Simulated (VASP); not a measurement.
# InP (F-43m) in VASP: a series of runs

Runs on InP. Level: LDA. Tasks: single point, relaxation of cell and atoms.

Everything below comes from runs of VASP 6.6.1. Logs are shortened: lines on timing, memory, paths and dates and some standing lists are left out, and cuts for length are marked.

### Step 1. The cell of the first run

The structure is cubic, space group F-43m (No. 216). Conventional cell: a = 5.479 Å, b = 5.479 Å, c = 5.479 Å, α = 90.00°, β = 90.00°, γ = 90.00°. Within 3.1 Å of In (site symmetry -43m) lie 4 P at 2.37 Å. P (site symmetry -43m) has 4 In at 2.37 Å within 3.1 Å.

### Step 2. Single point, LDA

Input file INCAR:

```
SYSTEM = InP
PREC = Accurate
ENCUT = 500
EDIFF = 1E-6
ISMEAR = 0
SIGMA = 0.01
LREAL = .False.
LASPH = .True.
NELM = 120
ALGO = Normal
ISIF = 2
LWAVE = .False.
LCHARG = .True.
LELF = .True.
LVHAR = .True.
NBANDS = 16
GGA_COMPAT = .False.
```

Input file KPOINTS:

```
regular mesh
0
Gamma
  10 10 10
  0 0 0
```

Input file POSCAR:

```
InP
1.0
    0.0000000000      2.7395670407      2.7395670407
    2.7395670407      0.0000000000      2.7395670407
    2.7395670407      2.7395670407      0.0000000000
In P
1 1
Direct
    0.0000000000      0.0000000000      0.0000000000
    0.7500000000      0.7500000000      0.7500000000
```

Potentials or basis: VASP PAW LDA potentials, release 64 (In_d, P).

Started as:

```console
> cat potpaw_LDA.64/In_d/POTCAR potpaw_LDA.64/P/POTCAR > POTCAR
> mpirun -np 1 vasp_std > vasp.out
```

OUTCAR:

```text
SYSTEM = InP
   PREC = Accurate
   ENCUT = 500
   EDIFF = 1E-6
   ISMEAR = 0
   LREAL = .False.
   LASPH = .True.
   NELM = 120
   ISIF = 2

 ion  position               nearest neighbor table
   1  0.000  0.000  0.000-   2 2.37   2 2.37   2 2.37   2 2.37
   2  0.750  0.750  0.750-   1 2.37   1 2.37   1 2.37   1 2.37

  LATTYP: Found a face centered cubic cell.
 ALAT       =     5.4791340814

  Lattice vectors:

 A1 = (   0.0000000000,   2.7395670407,   2.7395670407)
 A2 = (   2.7395670407,   0.0000000000,   2.7395670407)
 A3 = (   2.7395670407,   2.7395670407,   0.0000000000)

Analysis of symmetry for initial positions (statically):
=====================================================================
 Subroutine PRICEL returns:
 Original cell was already a primitive cell.

 Routine SETGRP: Setting up the symmetry group for a
 face centered cubic supercell.

 Subroutine GETGRP returns: Found 24 space group operations
 (whereof 24 operations were pure point group operations)
 out of a pool of 48 trial point group operations.

The static configuration has the point symmetry T_d .

Analysis of symmetry for dynamics (positions and initial velocities):
=====================================================================
 Subroutine PRICEL returns:
 Original cell was already a primitive cell.

 Routine SETGRP: Setting up the symmetry group for a
 face centered cubic supercell.

 Subroutine GETGRP returns: Found 24 space group operations
 (whereof 24 operations were pure point group operations)
 out of a pool of 48 trial point group operations.

The dynamic configuration has the point symmetry T_d .

 Subroutine INISYM returns: Found 24 space group operations
 (whereof 24 operations are pure point group operations),
 and found     1 'primitive' translations

----------------------------------------------------------------------------------------

                                     Primitive cell

  volume of cell :      41.1221

  direct lattice vectors                    reciprocal lattice vectors
     0.000000000  2.739567041  2.739567041    -0.182510591  0.182510591  0.182510591
     2.739567041  0.000000000  2.739567041     0.182510591 -0.182510591  0.182510591
     2.739567041  2.739567041  0.000000000     0.182510591  0.182510591 -0.182510591

  length of vectors
     3.874332864  3.874332864  3.874332864     0.316117617  0.316117617  0.316117617

  position of ions in fractional coordinates (direct lattice)
     0.000000000  0.000000000  0.000000000
     0.750000000  0.750000000  0.750000000

  ion indices of the primitive-cell ions
[... 76 lines left out ...]
   LREAL  =      F    real-space projection
   EDIFFG = 0.1E-04   stopping-criterion for IOM
   NSW    =      0    number of steps for IOM
   IBRION =     -1    ionic relax: 0-MD 1-quasi-New 2-CG
   NFREE  =      0    steps in history (QN), initial steepest desc. (CG)
   ISIF   =      2    stress and relaxation
   ISYM   =      2    0-nonsym 1-usesym 2-fastsym
   POTIM  = 0.5000    time-step for ionic-motion
   TEBEG  =    0.0;   TEEND  =   0.0 temperature during run
   PSTRESS=    0.0 pullay stress
   NELECT =      18.0000    total number of electrons
   NUPDOWN=      -1.0000    fix difference up-down
   EMIN   =  10.00;   EMAX   =-10.00  energy-range for DOS
   EFERMI =   0.00;   METHOD = LEGACY
   ISMEAR =     0;   SIGMA  =   0.01  broadening in eV -4-tet -1-fermi 0-gaus
   EFERMI_NEDOS =   21; number of points for ismear=-14 and -15
   IALGO  =     38    algorithm
   IMIX   =      4    mixing-type and parameters
     AMIX     =   0.40;   BMIX     =  1.00
     AMIX_MAG =   1.60;   BMIX_MAG =  1.00
  volume/ion in A,a.u.               =      20.56       138.75
  Fermi-wavevector in a.u.,A,eV,Ry     =   1.243007  2.348943 21.021920  1.545068
  Thomas-Fermi vector in A             =   2.377337
   LORBIT       =      0    0 simple, 1 ext, 2 COOP (PROOUT), +10 PAW based schemes
   GGA     = CA    functional components
   LHFCALC =     F    Hartree Fock is set to
   AEXX    =    0.0000 exact exchange contribution
   IVDW    =     0    specifies the selected vdW correction
   LEPSILON=     F    determine dielectric tensor
   LRPA    =     F    only Hartree local field effects (RPA)
 non-spin polarized calculation
 Gauss-broadening in eV      SIGMA  =   0.01
  energy-cutoff  :      500.00
  volume of cell :       41.12
 maximum number of plane-waves:      1056
   NGX = 15   NGY = 15   NGZ = 15

 number of electron      18.0000007 magnetization

 Free energy of the ion-electron system (eV)
  ---------------------------------------------------
  ext. energy  EPLUGINS =         0.00000000
  ---------------------------------------------------
  free energy    TOTEN  =        -9.22970892 eV

  energy without entropy =       -9.22970892  energy(sigma->0) =       -9.22970892

 E-fermi :   7.6062     XC(G=0): -10.5122

 val. band max:        7.5357114873   @ k =   0.0000   0.0000   0.0000
 cond. band min:       8.7365019696   @ k =   0.5000   0.5000   0.0000
 fundamental gap:      1.2007904823
 Fermi energy:         7.6062459175

 k-point     1 :       0.0000    0.0000    0.0000
  band No.  band energies     occupation
      1      -7.2852      2.00000
      2      -7.2852      2.00000
      3      -7.2852      2.00000
      4      -6.9983      2.00000
      5      -6.9983      2.00000
      6      -5.6181      2.00000
[... 433 lines left out ...]
      3      -7.1291      2.00000
      4      -7.0813      2.00000
      5      -6.9450      2.00000
      6      -3.3064      2.00000
[... 8 lines left out ...]
     15      18.3741      0.00000
     16      21.3153      0.00000

 [... further k-points ...]

------------------------ aborting loop because EDIFF is reached ----------------------------------------

  FORCE on cell =-STRESS in cart. coord.  units (eV):
  Direction    XX          YY          ZZ          XY          YZ          ZX
  --------------------------------------------------------------------------------------
  -------------------------------------------------------------------------------------
  Total        5.1362311      5.1362311      5.1362311      0.0000000      0.0000000      0.0000000
  in kB      200.1148621    200.1148621    200.1148621      0.0000000      0.0000000      0.0000000
  external PRESSURE =     200.1148621 kB  Pullay stress =       0.0000000 kB

 VOLUME and BASIS-vectors are now :
 -----------------------------------------------------------------------------
  energy-cutoff  :      500.00
  volume of cell :       41.12
      direct lattice vectors                 reciprocal lattice vectors
     0.000000000  2.739567041  2.739567041    -0.182510591  0.182510591  0.182510591
     2.739567041  0.000000000  2.739567041     0.182510591 -0.182510591  0.182510591
     2.739567041  2.739567041  0.000000000     0.182510591  0.182510591 -0.182510591

 POSITION                                       TOTAL-FORCE (eV/Angst)
 -----------------------------------------------------------------------------------
      0.00000      0.00000      0.00000         0.000000      0.000000      0.000000
      4.10935      4.10935      4.10935        -0.000000     -0.000000     -0.000000
 -----------------------------------------------------------------------------------
    total drift:                                0.000001      0.000001      0.000000

  FREE ENERGIE OF THE ION-ELECTRON SYSTEM (eV)
  ---------------------------------------------------
  free  energy   TOTEN  =        -9.2297089152 eV

  energy  without entropy=       -9.2297089152  energy(sigma->0) =       -9.22970892
```

stdout:

```text
POSCAR found type information on POSCAR InP
 POSCAR found :  2 types and       2 ions
 scaLAPACK will be used
 LDA part: xc-table for (Slater(with rela. corr.)+CA(PZ))
 , standard interpolation
 POSCAR, INCAR and KPOINTS ok, starting setup
 FFT: planning ... GRIDC
 FFT: planning ... GRID_SOFT
 FFT: planning ... GRID
 WAVECAR not read
 entering main loop
```

It took 29 s on 1 thread of AMD EPYC (Zen 3), shared host; peak memory 0.13 GiB.

Results:

| Item | Value |
| --- | --- |
| Free energy | -9.2297 eV |
| Pressure | 20.0 GPa |
| Band gap on the k mesh | 1.20 eV (least direct gap 1.56 eV) |

Levels at points of the mesh, in eV from the valence-band top:
```tsv
k point	band 5	band 6	band 7	band 8	band 9	band 10	band 11	band 12	band 13	band 14
(0.00, 0.00, 0.00)	-14.53	-13.15	0.00	0.00	0.00	1.56	3.86	3.86	3.86	9.30
(0.50, 0.00, 0.00)	-14.51	-10.62	-7.09	-1.34	-1.34	1.79	4.64	4.64	7.13	10.30
(0.50, 0.50, 0.00)	-14.46	-9.71	-6.87	-3.15	-3.15	1.20	1.98	10.36	10.76	10.76
```

Caveat: the cell stands under pressure; spin-orbit coupling is left out, which moves the levels of the heavy elements. A k mesh can miss the band edges.

(Part 1 of 2 ends here.)
